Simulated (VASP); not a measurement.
Wanted: the native input for a VASP 6.6.1 run.

```yaml
Task: relaxation of shape and atoms at fixed volume
Functional: PBEsol
Potentials_or_basis: VASP PAW PBE potentials, release 64 (V_sv, N)
Cutoff: 600 eV
k_mesh: 12 × 12 × 12
Occupations: gaussian, width 0.1 eV
Spin: no spin polarisation
Dipole_correction: no
Further_INCAR_settings: ALGO = Normal; EDIFF = 1e-06; IBRION = 2; EDIFFG = -0.01; NSW = 50; ISIF = 4
```

The structure of VN2 lies in POSCAR:

```
VN2
1.0
   -2.0676420778      2.0676420778      2.3718253418
    2.0676420778     -2.0676420778      2.3718253418
    2.0676420778      2.0676420778     -2.3718253418
V N
2 4
Direct
    0.2500000000      0.2500000000      0.0000000000
    0.7500000000      0.7500000000      0.0000000000
    0.1155839039      0.6155839039      0.7311678077
    0.6155839039      0.8844160961      0.5000000000
    0.8844160961      0.3844160961      0.2688321923
    0.3844160961      0.1155839039      0.5000000000
```

The input as run:

INCAR

```
  PREC = Accurate
  ENCUT = 600
  EDIFF = 1E-6
  ISMEAR = 0
  SIGMA = 0.1
  LREAL = False
  LASPH = True
  NELM = 80
  ALGO = Normal
  ISIF = 4
  LWAVE = False
  LCHARG = False
  GGA = PS
  IBRION = 2
  NSW = 50
  EDIFFG = -0.01
```

KPOINTS

```
Automatic mesh
0
Gamma
  12 12 12
```

Potentials or basis: VASP PAW PBE potentials, release 64 (V_sv, N).

Run with:

```sh
$ cat potpaw_PBE.64/V_sv/POTCAR potpaw_PBE.64/N/POTCAR > POTCAR
$ mpirun -np 1 vasp_std > vasp.out
```

Results of the run:

```
Energy gained by relaxing    : 0.6 meV/atom
Ionic steps                  : 5
Pressure after relaxing      : 40.9 GPa
Largest force after relaxing : 0.005 eV/Å
Band gap on the k mesh       : zero (bands 23 and 24 overlap by 0.47 eV)
```

Caveat: the PAW data sets were made with another functional, which shifts forces and pressure a little; the run has no spin polarisation.

Wall time 5 min on 1 thread of Intel(R) Xeon(R) 6975P-C (Granite Rapids) (shared host), peak memory 0.3 GiB.
